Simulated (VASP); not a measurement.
# Li2Cd (Fd-3m) in VASP: further runs

Runs on Li2Cd. Level: PBE. Tasks: single point.

All numbers are computed with VASP 6.6.1; they aren't measurements. Logs are shortened: lines on timing, memory, paths and dates and some standing lists are left out, and cuts for length are marked.

### 1 The cell of the first run

The structure is cubic, space group Fd-3m (No. 227). Conventional cell: a = 10.091 Å, b = 10.091 Å, c = 10.091 Å, α = 90.00°, β = 90.00°, γ = 90.00°. Li (site symmetry 3m) has 3 Cd at 2.78 Å and 9 Li at 2.90 to 3.60 Å within 3.7 Å. Cd (site symmetry -3m) has 6 Li at 2.78 Å and 6 Cd at 3.57 Å within 3.7 Å.

### 2 Single point, PBE

The input, INCAR:

```
SYSTEM = Li2Cd
PREC = Accurate
ENCUT = 750
EDIFF = 1E-6
ISMEAR = 0
SIGMA = 0.1
LREAL = .FALSE.
LASPH = .TRUE.
NELM = 120
ALGO = Normal
ISIF = 2
LWAVE = .FALSE.
LCHARG = .FALSE.
GGA = PE
NBANDS = 48
GGA_COMPAT = .FALSE.
```

The input, KPOINTS:

```
Automatic mesh
0
G
  4 4 4
  0 0 0
```

The input, POSCAR:

```
Li2Cd
1.0
    0.0000000000      5.0455800000      5.0455800000
    5.0455800000      0.0000000000      5.0455800000
    5.0455800000      5.0455800000      0.0000000000
Li Cd
8 4
Direct
    0.8983840000      0.8983840000      0.8983840000
    0.8983840000      0.8983840000      0.3048480000
    0.8983840000      0.3048480000      0.8983840000
    0.3516160000      0.3516160000      0.9451520000
    0.3516160000      0.3516160000      0.3516160000
    0.3048480000      0.8983840000      0.8983840000
    0.3516160000      0.9451520000      0.3516160000
    0.9451520000      0.3516160000      0.3516160000
    0.6250000000      0.6250000000      0.6250000000
    0.6250000000      0.6250000000      0.1250000000
    0.6250000000      0.1250000000      0.6250000000
    0.1250000000      0.6250000000      0.6250000000
```

Potentials or basis: VASP PAW PBE potentials, release 64 (Li_sv, Cd).

On the command line:

```bash
$ cat potpaw_PBE.64/Li_sv/POTCAR potpaw_PBE.64/Cd/POTCAR > POTCAR
$ mpirun -np 1 vasp_std > vasp.out
```

OUTCAR:

```text
SYSTEM = Li2Cd
   PREC = Accurate
   ENCUT = 750
   EDIFF = 1E-6
   ISMEAR = 0
   LREAL = .FALSE.
   LASPH = .TRUE.
   NELM = 120
   ISIF = 2
   GGA = PE

 ion  position               nearest neighbor table
   1  0.898  0.898  0.898-  10 2.78  11 2.78  12 2.78
   2  0.898  0.898  0.305-  11 2.78  12 2.78   9 2.78
   3  0.898  0.305  0.898-  10 2.78  12 2.78   9 2.78
   4  0.352  0.352  0.945-  11 2.78  12 2.78   9 2.78
   5  0.352  0.352  0.352-  10 2.78  11 2.78  12 2.78
   6  0.305  0.898  0.898-  10 2.78  11 2.78   9 2.78
   7  0.352  0.945  0.352-  10 2.78  12 2.78   9 2.78
   8  0.945  0.352  0.352-  10 2.78  11 2.78   9 2.78
   9  0.625  0.625  0.625-   2 2.78   3 2.78   4 2.78   6 2.78   7 2.78   8 2.78  10 3.57  11 3.57
                            12 3.57  10 3.57  11 3.57  12 3.57
  10  0.625  0.625  0.125-   3 2.78   6 2.78   7 2.78   8 2.78   5 2.78   1 2.78   9 3.57   9 3.57
                            11 3.57  12 3.57  11 3.57  12 3.57
  11  0.625  0.125  0.625-   2 2.78   4 2.78   6 2.78   8 2.78   1 2.78   5 2.78   9 3.57  10 3.57
                             9 3.57  10 3.57  12 3.57  12 3.57
  12  0.125  0.625  0.625-   2 2.78   3 2.78   4 2.78   7 2.78   5 2.78   1 2.78   9 3.57  10 3.57
                            11 3.57   9 3.57  10 3.57  11 3.57

  LATTYP: Found a face centered cubic cell.
 ALAT       =    10.0911600000

  Lattice vectors:

 A1 = (   0.0000000000,   5.0455800000,   5.0455800000)
 A2 = (   5.0455800000,   0.0000000000,   5.0455800000)
 A3 = (   5.0455800000,   5.0455800000,   0.0000000000)

Analysis of symmetry for initial positions (statically):
=====================================================================
 Subroutine PRICEL returns:
 Original cell was already a primitive cell.

 Routine SETGRP: Setting up the symmetry group for a
 face centered cubic supercell.

 Subroutine GETGRP returns: Found 48 space group operations
 (whereof 24 operations were pure point group operations)
 out of a pool of 48 trial point group operations.

The static configuration has the point symmetry T_d .
 The point group associated with its full space group is O_h .

Analysis of symmetry for dynamics (positions and initial velocities):
=====================================================================
 Subroutine PRICEL returns:
 Original cell was already a primitive cell.

 Routine SETGRP: Setting up the symmetry group for a
 face centered cubic supercell.

 Subroutine GETGRP returns: Found 48 space group operations
 (whereof 24 operations were pure point group operations)
 out of a pool of 48 trial point group operations.

The dynamic configuration has the point symmetry T_d .
 The point group associated with its full space group is O_h .

 Subroutine INISYM returns: Found 48 space group operations
 (whereof 24 operations are pure point group operations),
 and found     1 'primitive' translations

----------------------------------------------------------------------------------------

                                     Primitive cell

  volume of cell :     256.8995

  direct lattice vectors                    reciprocal lattice vectors
     0.000000000  5.045580000  5.045580000    -0.099096635  0.099096635  0.099096635
     5.045580000  0.000000000  5.045580000     0.099096635 -0.099096635  0.099096635
     5.045580000  5.045580000  0.000000000     0.099096635  0.099096635 -0.099096635

  length of vectors
     7.135527666  7.135527666  7.135527666     0.171640407  0.171640407  0.171640407

  position of ions in fractional coordinates (direct lattice)
     0.898384000  0.898384000  0.898384000
     0.898384000  0.898384000  0.304848000
     0.898384000  0.304848000  0.898384000
     0.351616000  0.351616000  0.945152000
     0.351616000  0.351616000  0.351616000
     0.304848000  0.898384000  0.898384000
     0.351616000  0.945152000  0.351616000
     0.945152000  0.351616000  0.351616000
     0.625000000  0.625000000  0.625000000
     0.625000000  0.625000000  0.125000000
     0.625000000  0.125000000  0.625000000
     0.125000000  0.625000000  0.625000000

  ion indices of the primitive-cell ions
   primitive index   ion index
                 1           1
                 2           2
                 3           3
                 4           4
                 5           5
                 6           6
                 7           7
                 8           8
                 9           9
                10          10
                11          11
                12          12

----------------------------------------------------------------------------------------

 KPOINTS: Automatic mesh

Automatic generation of k-mesh.
 Grid dimensions read from file:
 generate k-points for:    4    4    4

 Generating k-lattice:

  Cartesian coordinates                     Fractional coordinates (reciprocal lattice)
    -0.024774159  0.024774159  0.024774159     0.250000000  0.000000000  0.000000000
     0.024774159 -0.024774159  0.024774159     0.000000000  0.250000000  0.000000000
     0.024774159  0.024774159 -0.024774159     0.000000000  0.000000000  0.250000000

  Length of vectors
     0.042910102  0.042910102  0.042910102

  Shift w.r.t. Gamma in fractional coordinates (k-lattice)
     0.000000000  0.000000000  0.000000000

 Subroutine IBZKPT returns following result:
 ===========================================

 Found      8 irreducible k-points:

 Following reciprocal coordinates:
            Coordinates               Weight
  0.000000  0.000000  0.000000      1.000000
  0.250000  0.000000  0.000000      8.000000
  0.500000  0.000000  0.000000      4.000000
  0.250000  0.250000  0.000000      6.000000
  0.500000  0.250000  0.000000     24.000000
 -0.250000  0.250000  0.000000     12.000000
  0.500000  0.500000  0.000000      3.000000
 -0.250000  0.500000  0.250000      6.000000
   k-points           NKPTS =      8   k-points in BZ     NKDIM =      8   number of bands    NBANDS=     48
   number of dos      NEDOS =    301   number of ions     NIONS =     12
   total plane-waves  NPLWV = 262144
   dimension x,y,z NGX =    64 NGY =   64 NGZ =   64
   dimension x,y,z NGXF=   128 NGYF=  128 NGZF=  128
   ions per type =               8   4
   NGX,Y,Z   is equivalent  to a cutoff of  14.91, 14.91, 14.91 a.u.
   NGXF,Y,Z  is equivalent  to a cutoff of  29.82, 29.82, 29.82 a.u.
 SYSTEM =  Li2Cd
   PREC   = accura    normal or accurate (medium, high low for compatibility)
   ISTART =      0    job   : 0-new  1-cont  2-samecut
   ICHARG =      2    charge: 1-file 2-atom 10-const
   ISPIN  =      1    spin polarized calculation?
   LNONCOLLINEAR =      F non collinear calculations
   LSORBIT =      F    spin-orbit coupling
   LASPH  =      T    aspherical Exc in radial PAW
   ENCUT  =  750.0 eV  55.12 Ry    7.42 a.u.  15.93 15.93 15.93*2*pi/ulx,y,z
   NELM   =    120;   NELMIN=  2; NELMDL= -5     # of ELM steps
   EDIFF  = 0.1E-05   stopping-criterion for ELM
   LREAL  =      F    real-space projection
   EDIFFG = 0.1E-04   stopping-criterion for IOM
   NSW    =      0    number of steps for IOM
   IBRION =     -1    ionic relax: 0-MD 1-quasi-New 2-CG
   NFREE  =      0    steps in history (QN), initial steepest desc. (CG)
   ISIF   =      2    stress and relaxation
   ISYM   =      2    0-nonsym 1-usesym 2-fastsym
   POTIM  = 0.5000    time-step for ionic-motion
   TEBEG  =    0.0;   TEEND  =   0.0 temperature during run
   PSTRESS=    0.0 pullay stress
   NELECT =      72.0000    total number of electrons
   NUPDOWN=      -1.0000    fix difference up-down
   EMIN   =  10.00;   EMAX   =-10.00  energy-range for DOS
   EFERMI =   0.00;   METHOD = LEGACY
   ISMEAR =     0;   SIGMA  =   0.10  broadening in eV -4-tet -1-fermi 0-gaus
   EFERMI_NEDOS =   21; number of points for ismear=-14 and -15
   IALGO  =     38    algorithm
   IMIX   =      4    mixing-type and parameters
     AMIX     =   0.40;   BMIX     =  1.00
     AMIX_MAG =   1.60;   BMIX_MAG =  1.00
  volume/ion in A,a.u.               =      21.41       144.47
  Fermi-wavevector in a.u.,A,eV,Ry     =   1.071350  2.024557 15.616632  1.147790
  Thomas-Fermi vector in A             =   2.207087
   LORBIT       =      0    0 simple, 1 ext, 2 COOP (PROOUT), +10 PAW based schemes
   GGA     = PE    functional components
   LHFCALC =     F    Hartree Fock is set to
   AEXX    =    0.0000 exact exchange contribution
   IVDW    =     0    specifies the selected vdW correction
   LEPSILON=     F    determine dielectric tensor
   LRPA    =     F    only Hartree local field effects (RPA)
 non-spin polarized calculation
 Gauss-broadening in eV      SIGMA  =   0.10
  energy-cutoff  :      750.00
  volume of cell :      256.90
 maximum number of plane-waves:     12039
   NGX = 31   NGY = 31   NGZ = 31

 number of electron      71.9999994 magnetization

 Free energy of the ion-electron system (eV)
  ---------------------------------------------------
  ext. energy  EPLUGINS =         0.00000000
  ---------------------------------------------------
  free energy    TOTEN  =       -18.56187466 eV

  energy without entropy =      -18.52356801  energy(sigma->0) =      -18.54272133

 E-fermi :   1.0369     XC(G=0):  -8.3082

 val. band max:        1.0070441099   @ k =  -0.2500   0.2500   0.0000
 cond. band min:       1.0448029654   @ k =   0.2500   0.0000   0.0000
 fundamental gap:      0.0377588555
 Fermi energy:         1.0368777039

 k-point     1 :       0.0000    0.0000    0.0000
  band No.  band energies     occupation
      1     -45.5620      2.00000
      2     -45.5595      2.00000
      3     -45.5502      2.00000
      4     -45.5502      2.00000
      5     -45.5502      2.00000
      6     -45.5495      2.00000
[... 40 lines left out ...]
     47       6.0598      0.00000
     48       6.0598      0.00000
[... 355 lines left out ...]
     47       5.6579      0.00000
     48       5.6583      0.00000

------------------------ aborting loop because EDIFF is reached ----------------------------------------

  FORCE on cell =-STRESS in cart. coord.  units (eV):
  Direction    XX          YY          ZZ          XY          YZ          ZX
  --------------------------------------------------------------------------------------
  -------------------------------------------------------------------------------------
  Total       -0.3596569     -0.3596569     -0.3596569      0.0000000     -0.0000000     -0.0000000
  in kB       -2.2430329     -2.2430329     -2.2430329      0.0000000     -0.0000000     -0.0000000
  external PRESSURE =      -2.2430329 kB  Pullay stress =       0.0000000 kB

 VOLUME and BASIS-vectors are now :
 -----------------------------------------------------------------------------
  energy-cutoff  :      750.00
  volume of cell :      256.90
      direct lattice vectors                 reciprocal lattice vectors
     0.000000000  5.045580000  5.045580000    -0.099096635  0.099096635  0.099096635
     5.045580000  0.000000000  5.045580000     0.099096635 -0.099096635  0.099096635
     5.045580000  5.045580000  0.000000000     0.099096635  0.099096635 -0.099096635

 POSITION                                       TOTAL-FORCE (eV/Angst)
 -----------------------------------------------------------------------------------
      9.06574      9.06574      9.06574        -0.044848     -0.044848     -0.044848
      6.07100      6.07100      9.06574         0.044848      0.044848     -0.044848
      6.07100      9.06574      6.07100         0.044848     -0.044848      0.044848
      6.54295      6.54295      3.54821        -0.044848     -0.044848      0.044848
      3.54821      3.54821      3.54821         0.044848      0.044848      0.044848
      9.06574      6.07100      6.07100        -0.044848      0.044848      0.044848
      6.54295      3.54821      6.54295        -0.044848      0.044848     -0.044848
      3.54821      6.54295      6.54295         0.044848     -0.044848     -0.044848
      6.30698      6.30698      6.30698        -0.000000     -0.000000     -0.000000
      3.78419      3.78419      6.30698        -0.000000     -0.000000     -0.000000
      3.78419      6.30698      3.78419        -0.000000     -0.000000     -0.000000
      6.30698      3.78419      3.78419        -0.000000     -0.000000     -0.000000
 -----------------------------------------------------------------------------------
    total drift:                               -0.000000     -0.000000      0.000000

  FREE ENERGIE OF THE ION-ELECTRON SYSTEM (eV)
  ---------------------------------------------------
  free  energy   TOTEN  =       -18.5618746568 eV

  energy  without entropy=      -18.5235680122  energy(sigma->0) =      -18.54272133
```

Run time: 4.3 min. Hardware: 1 thread of Oxide Virtual Turin-like, shared host; peak memory 0.58 GiB.

What came out:

```yaml
Free_energy: -18.5619 eV
Pressure: -0.2 GPa
Largest_force: 0.078 eV/Å
Band_gap_on_the_k_mesh: zero (bands 36 and 37 overlap by 1.44 eV)
```

Forces on the atoms (eV/Å):
```
Li  -0.045 -0.045 -0.045
Li   0.045  0.045 -0.045
Li   0.045 -0.045  0.045
Li  -0.045 -0.045  0.045
Li   0.045  0.045  0.045
Li  -0.045  0.045  0.045
Li  -0.045  0.045 -0.045
Li   0.045 -0.045 -0.045
Cd   0.000  0.000  0.000
Cd   0.000  0.000  0.000
Cd   0.000  0.000  0.000
Cd   0.000  0.000  0.000
```

### 3 Single point, PBE

This run uses another cell than the first one, of 21.31 Å³/atom.

The input, INCAR:

```
SYSTEM = Li2Cd
  ALGO = Normal
  EDIFF = 1E-6
  ENCUT = 750
  GGA = PE
  GGA_COMPAT = .FALSE.
  ISIF = 2
  ISMEAR = 0
  LASPH = .TRUE.
  LCHARG = .FALSE.
  LREAL = .FALSE.
  LWAVE = .FALSE.
  NBANDS = 48
  NELM = 120
  PREC = Accurate
  SIGMA = 0.1
```

The input, KPOINTS:

```
k-points
0
G
  6 6 6
  0 0 0
```

The input, POSCAR:

```
Li2Cd
1.0
    0.0000000000      5.0380873313      5.0380873313
    5.0380873313      0.0000000000      5.0380873313
    5.0380873313      5.0380873313      0.0000000000
Li Cd
8 4
Direct
    0.8976184476      0.8976184476      0.8976184476
    0.8976184476      0.8976184476      0.3071446571
    0.8976184476      0.3071446571      0.8976184476
    0.3523815524      0.3523815524      0.9428553429
    0.3523815524      0.3523815524      0.3523815524
    0.3071446571      0.8976184476      0.8976184476
    0.3523815524      0.9428553429      0.3523815524
    0.9428553429      0.3523815524      0.3523815524
    0.6250000000      0.6250000000      0.6250000000
    0.6250000000      0.6250000000      0.1250000000
    0.6250000000      0.1250000000      0.6250000000
    0.1250000000      0.6250000000      0.6250000000
```

Potentials or basis: VASP PAW PBE potentials, release 64 (Li_sv, Cd).

On the command line:

```bash
$ cat potpaw_PBE.64/Li_sv/POTCAR potpaw_PBE.64/Cd/POTCAR > POTCAR
$ mpirun -np 1 vasp_std > vasp.out
```

Wall time 9.5 min (1 thread of Oxide Virtual Turin-like, shared host); peak memory 0.66 GiB.

The run converged. Its results:

```
Free energy            : -18.5202 eV
Pressure               : -0.1 GPa
Band gap on the k mesh : zero (bands 36 and 37 overlap by 1.46 eV)
```

Levels at points of the mesh, in eV from the Fermi level:
| k point | band 32 | band 33 | band 34 | band 35 | band 36 | band 37 | band 38 | band 39 | band 40 | band 41 |
| --- | --- | --- | --- | --- | --- | --- | --- | --- | --- | --- |
| (0.00, 0.00, 0.00) | -2.43 | -1.75 | -1.16 | -0.80 | -0.80 | -0.80 | -0.62 | -0.62 | 0.60 | 1.56 |
| (0.50, 0.00, 0.00) | -2.68 | -1.98 | -1.18 | -1.18 | -0.50 | 0.34 | 0.87 | 0.87 | 1.46 | 1.46 |
| (0.50, 0.50, 0.00) | -3.17 | -1.99 | -1.99 | 0.66 | 0.66 | 1.05 | 1.05 | 1.30 | 1.30 | 1.97 |

### 4 Single point, PBE

This run uses another cell than the first one, of 21.31 Å³/atom.

The input, INCAR:

```
SYSTEM = Li2Cd
  PREC = Accurate
  ENCUT = 750
  EDIFF = 1E-6
  ISMEAR = 0
  SIGMA = 0.1
  LREAL = .FALSE.
  LASPH = .TRUE.
  NELM = 120
  ALGO = Normal
  ISIF = 2
  LWAVE = .FALSE.
  LCHARG = .FALSE.
  GGA = PE
  NBANDS = 48
  GGA_COMPAT = .FALSE.
```

The input, KPOINTS:

```
regular mesh
0
G
  8 8 8
  0 0 0
```

POSCAR is that of step 3.

On the command line:

```bash
$ cat potpaw_PBE.64/Li_sv/POTCAR potpaw_PBE.64/Cd/POTCAR > POTCAR
$ mpirun -np 1 vasp_std > vasp.out
```

Run time: 15 min. Hardware: 1 thread of Oxide Virtual Turin-like, shared host; peak memory 0.81 GiB.

It converged, with:

- Free energy: -18.5420 eV
- Pressure: -0.1 GPa
- Largest force: 0.013 eV/Å
- Band gap on the k mesh: zero (bands 36 and 37 overlap by 1.45 eV)

Forces on the atoms (eV/Å):
```
Li  -0.008 -0.008 -0.008
Li   0.008  0.008 -0.008
Li   0.008 -0.008  0.008
Li  -0.008 -0.008  0.008
Li   0.008  0.008  0.008
Li  -0.008  0.008  0.008
Li  -0.008  0.008 -0.008
Li   0.008 -0.008 -0.008
Cd   0.000  0.000  0.000
Cd   0.000  0.000  0.000
Cd   0.000  0.000  0.000
Cd   0.000  0.000  0.000
```

Levels at points of the mesh, in eV from the Fermi level:
```csv
k point,band 34,band 35,band 36,band 37,band 38,band 39
"(0.00, 0.00, 0.00)",-1.09,-0.72,-0.72,-0.72,-0.53,-0.53
"(0.50, 0.00, 0.00)",-1.10,-1.10,-0.43,0.42,0.95,0.95
"(0.50, 0.50, 0.00)",-1.91,0.73,0.73,1.13,1.13,1.37
```

### 5 Overview

| cell | k mesh | gap on the mesh (eV) | pressure (GPa) | largest force (eV/Å) |
| --- | --- | --- | --- | --- |
| a = 7.136 Å, angles 60.0°, 12 atoms, atomic positions A | 4 × 4 × 4 | none | -0.2 | 0.08 |
| a = 7.125 Å, angles 60.0°, 12 atoms, atomic positions B | 6 × 6 × 6 | none | -0.1 | - |
| a = 7.125 Å, angles 60.0°, 12 atoms, atomic positions B | 8 × 8 × 8 | none | -0.1 | 0.01 |

Alike in all rows: task single point; level PBE; potentials or basis VASP PAW PBE potentials, release 64 (Li_sv, Cd); no spin polarisation; cutoff (eV) 750; smearing gaussian 0.1 eV.

Absolute energies hang on the potentials; compare differences alone.

The gap in the log of VASP goes by the Fermi energy; the results here count the filled bands.